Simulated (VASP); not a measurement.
Wanted: the native input for a VASP 6.6.1 run.

```yaml
Task: single point
Functional: PBE
Potentials_or_basis: VASP PAW PBE potentials, release 64 (Mo_sv, S)
Cutoff: 400 eV
k_mesh: 1 × 1 × 1
Occupations: fermi-dirac, width 0.01 eV
Spin: no spin polarisation
Dipole_correction: no
Further_INCAR_settings: LREAL = Auto; ALGO = Normal; EDIFF = 1e-06; NBANDS = 872
```

The structure of Mo60S119 (a cell with a defect) lies in POSCAR:

```
Mo60S119
1.0
   15.6116446600      0.0000001400      0.0000000000
   -0.0000001500     16.2240970400      0.0000000000
    0.0000000000      0.0000000000     12.0827026900
Mo S
60 119
Direct
    0.0001755762      0.2223227580      0.2491793498
    0.1003479801      0.0557613150      0.2494296249
   -0.0000447091      0.1111489284      0.7503228568
    0.1000059940      0.2778353073      0.7508605676
    0.0003820919      0.5551218646      0.2501818573
    0.1010435539      0.3888278017      0.2497360133
   -0.0000347775      0.4444869864      0.7509403511
    0.0999728168      0.6110904639      0.7510306454
    0.0001210720      0.8886648030      0.2498028030
    0.1004819250      0.7217001943      0.2502332531
   -0.0000616132      0.7777611271      0.7505175152
    0.0999546285      0.9444380139      0.7504130684
    0.2006006479      0.2231468391      0.2497029909
    0.3000827978      0.0560413905      0.2498974838
    0.1999879631      0.1111405441      0.7507158980
    0.3000250866      0.2778819029      0.7511422099
    0.2017989233      0.5543694635      0.2521128822
    0.3031759409      0.3906308586      0.2548926411
    0.2000755292      0.4444647338      0.7512258005
    0.2999810842      0.6109741537      0.7512718994
    0.2002987642      0.8885017105      0.2496190693
    0.3005527099      0.7210563971      0.2499895162
    0.1999476791      0.7777155758      0.7508750511
    0.2999448965      0.9444169324      0.7506494393
    0.3999362764      0.2242536478      0.2519021678
    0.4997916093      0.0560417586      0.2498974011
    0.3999331366      0.1111436242      0.7508840723
    0.4998408695      0.2778820244      0.7511432030
    0.3999330127      0.5517384371      0.2550892031
    0.4967005865      0.3906351715      0.2548945446
    0.3999330117      0.4444352081      0.7510155826
    0.4998855829      0.6109745218      0.7512726443
    0.3999372436      0.8886791609      0.2496837071
    0.4993210695      0.7210554092      0.2499903438
    0.3999332071      0.7776864200      0.7510367699
    0.4999226739      0.9444169307      0.7506498532
    0.5992719689      0.2231484999      0.2497039841
    0.6995261067      0.0557622344      0.2494299560
    0.5998785663      0.1111407872      0.7507167256
    0.6998600903      0.2778361034      0.7508614780
    0.5980749169      0.5543685972      0.2521137098
    0.6988321407      0.3888274267      0.2497360961
    0.5997904302      0.4444651002      0.7512262970
    0.6998940425      0.6110911367      0.7510318041
    0.5995745059      0.8885019536      0.2496199797
    0.6993915341      0.7217010520      0.2502338324
    0.5999199521      0.7777161271      0.7508756305
    0.6999126216      0.9444385635      0.7504132339
    0.7996983857      0.2223228127      0.2491798464
    0.8999371504      0.0555012012      0.2494422877
    0.7999112386      0.1111493529      0.7503231051
    0.8999329890      0.2778272259      0.7505584829
    0.7994906594      0.5551225973      0.2501819400
    0.8999372817      0.3888356843      0.2493447101
    0.7999004166      0.4444870411      0.7509413442
    0.8999333125      0.6111179469      0.7507386578
    0.7997528387      0.8886650427      0.2498028858
    0.8999364522      0.7218553886      0.2502584130
    0.7999286679      0.7777616749      0.7505181773
    0.8999336359      0.9444588402      0.7502254448
    0.0000483635      0.2224194660      0.6203453972
    0.1000846511      0.0556251595      0.6202541097
    0.0000805179      0.1111867733      0.3794226439
    0.1000913149      0.2777998045      0.3794714740
   -0.0001163853      0.2221505450      0.8807010545
    0.0998602032      0.0555471274      0.8806056288
    0.0001429713      0.1110115402      0.1192661971
    0.1006319370      0.2780864152      0.1192371473
    0.0000249226      0.5555472812      0.6206800906
    0.1000651176      0.3890280593      0.6208413128
    0.0002111287      0.4438101536      0.3797769520
    0.1003574656      0.6106677593      0.3806202236
   -0.0001116421      0.5556134174      0.8810915300
    0.1000112475      0.3889080527      0.8811885282
    0.0008202894      0.4444636877      0.1195735786
    0.1015776445      0.6100133007      0.1210707602
    0.0000066702      0.8888383720      0.6201545459
    0.1000505163      0.7221032984      0.6205858236
    0.0001899298      0.7775569247      0.3801280324
    0.1002913643      0.9444534847      0.3796203646
   -0.0001235531      0.8889604743      0.8805323008
    0.0998401605      0.7223084254      0.8809925456
    0.0002304765      0.7771532042      0.1201135240
    0.1002440919      0.9442148890      0.1196065183
    0.2000795625      0.2223678127      0.6207412524
    0.2999972847      0.0555932300      0.6205264826
    0.2000137131      0.1116659970      0.3797521232
    0.2992605292      0.2791565501      0.3822226797
    0.2000003908      0.2222381291      0.8810932680
    0.2999067754      0.0555226559      0.8809109413
    0.2006367737      0.1119254260      0.1194860154
    0.3027008458      0.2822568151      0.1217767281
    0.1999700321      0.5555476493      0.6209311106
    0.2999679509      0.3889431222      0.6209799407
    0.2007922378      0.4430057928      0.3823422721
    0.3015709872      0.6108158706      0.3824433257
    0.1999698399      0.5555317470      0.8814203472
    0.3002981531      0.3890634987      0.8816116123
    0.2052446835      0.4444215881      0.1218872994
    0.3026025248      0.6064155024      0.1220203822
    0.2000306951      0.8887504147      0.6204195528
    0.2999876189      0.7220399958      0.6209049575
    0.2005988597      0.7773970989      0.3799810454
    0.3000436049      0.9444870134      0.3797921804
    0.1998710707      0.8889476522      0.8807893625
    0.2999080629      0.7221464424      0.8812732774
    0.2005210332      0.7766875371      0.1197900037
    0.3001239936      0.9446685335      0.1196901088
    0.3999333939      0.2222721508      0.6208080421
    0.4998696280      0.0555932899      0.6205272274
    0.3999372361      0.1115350173      0.3803852596
    0.5006100390      0.2791581509      0.3822240867
    0.3999324331      0.2222506396      0.8812909887
    0.4999594327      0.0555228391      0.8809111896
    0.3999372361      0.1130192910      0.1207797657
    0.4971702989      0.2822604499      0.1217803697
    0.3999333331      0.5555265061      0.6210513651
    0.4998991604      0.3889433054      0.6209801062
    0.4983006122      0.6108109379      0.3824420842
    0.3999317317      0.5551400440      0.8816774089
    0.4995691503      0.3890654077      0.8816124400
    0.3999353177      0.4442440726      0.3864358099
    0.4972700993      0.6064097685      0.1220233616
    0.3999337846      0.8887179920      0.6205465112
    0.4998801394      0.7220398091      0.6209055368
    0.3999369863      0.7774846214      0.3797701655
    0.4998299866      0.9444876897      0.3797930908
    0.3999334003      0.8889563412      0.8809227764
    0.4999589908      0.7221468105      0.8812730292
    0.3999370504      0.7770579104      0.1196450030
    0.4997503666      0.9446689632      0.1196896123
    0.5997861364      0.2223679325      0.6207419973
    0.6997822617      0.0556258324      0.6202546063
    0.5998593499      0.1116667949      0.3797522887
    0.6997830324      0.2777996144      0.3794713085
    0.5998655643      0.2222380023      0.8810945923
    0.7000069657      0.0555476154      0.8806059599
    0.5992371221      0.1119264703      0.1194867603
    0.6992422822      0.2780863484      0.1192375611
    0.5998970184      0.5555482622      0.6209321037
    0.6998010329      0.3890278076      0.6208415611
    0.5990858279      0.4430049265      0.3823451688
    0.6995156711      0.6106697881      0.3806203892
    0.5998969543      0.5555318052      0.8814218369
    0.6998545186      0.3889080475      0.8811897696
    0.5946341509      0.4444204752      0.1218863062
    0.6982949157      0.6100142201      0.1210712568
    0.5998364898      0.8887507810      0.6204197184
    0.6998161530      0.7221034781      0.6205864857
    0.5992745364      0.7773967257      0.3799811282
    0.6995824834      0.9444540343      0.3796204473
    0.5999961143      0.8889480802      0.8807898591
    0.7000265729      0.7223090366      0.8809935387
    0.5993521067      0.7766872871      0.1197915762
    0.6996291793      0.9442150688      0.1196075114
    0.7998173354      0.2224201371      0.6203458938
    0.8999331149      0.0556513482      0.6200493542
    0.7997938263      0.1111869513      0.3794232232
    0.8999374088      0.2776505135      0.3793352462
    0.7999827248      0.2221510929      0.8807016338
    0.8999333712      0.0555555031      0.8804146119
    0.7997310526      0.1110117798      0.1192661971
    0.8999369604      0.2778505246      0.1190822150
    0.7998412951      0.5555474592      0.6206809182
    0.8999324776      0.3890642948      0.6205826786
    0.7996636061      0.4438099002      0.3797771176
    0.8999365792      0.6106069170      0.3801920909
    0.7999789487      0.5556139036      0.8810921921
    0.8999329260      0.3888502922      0.8809428878
    0.7990543814      0.4444634343      0.1195734959
    0.8999363230      0.6106718821      0.1203006510
    0.7998601944      0.8888380569      0.6201543804
    0.8999333776      0.7221428006      0.6203480457
    0.7996835944      0.7775575958      0.3801285290
    0.8999370949      0.9443873416      0.3797546060
    0.7999905459      0.8889605907      0.8805327974
    0.8999338260      0.7223103292      0.8807650302
    0.7996425994      0.7771534439      0.1201137723
    0.8999370308      0.9440836576      0.1196386303
```

One way to write it, as run:

INCAR

```
SYSTEM = Mo60S119
PREC     = Accurate       ! precision mode
ENCUT    = 400            ! plane-wave cutoff, eV
EDIFF    = 1E-6           ! SCF threshold, eV
ISMEAR   = -1             ! smearing method
SIGMA    = 0.01           ! smearing width, eV
LREAL    = Auto         
LASPH    = .TRUE.         ! aspherical terms in the spheres
NELM     = 120            ! most SCF steps
ALGO     = Normal         ! electronic algorithm
ISIF     = 2              ! what is computed and relaxed
LWAVE    = .FALSE.        ! write WAVECAR
LCHARG   = .FALSE.        ! write CHGCAR
GGA      = PE             ! functional
NBANDS   = 872            ! bands
GGA_COMPAT= .FALSE.      
LUSENCCL = .FALSE.
```

KPOINTS

```
regular mesh
0
G
  1 1 1
  0 0 0
```

Potentials or basis: VASP PAW PBE potentials, release 64 (Mo_sv, S).

Run with:

```bash
$ cat potpaw_PBE.64/Mo_sv/POTCAR potpaw_PBE.64/S/POTCAR > POTCAR
$ mpirun -np 1 vasp_gam > vasp.out
```

Results of the run:

```yaml
Pressure: 5.7 GPa
Largest_force: 0.014 eV/Å
```

Caveat: the k points lie up to 0.52 Å⁻¹ apart.

Wall time 6.9 min on 1 × NVIDIA H100 80GB with 1 thread of AMD EPYC 7R13 Processor (Zen 3), on a shared host, peak memory 2.4 GiB.
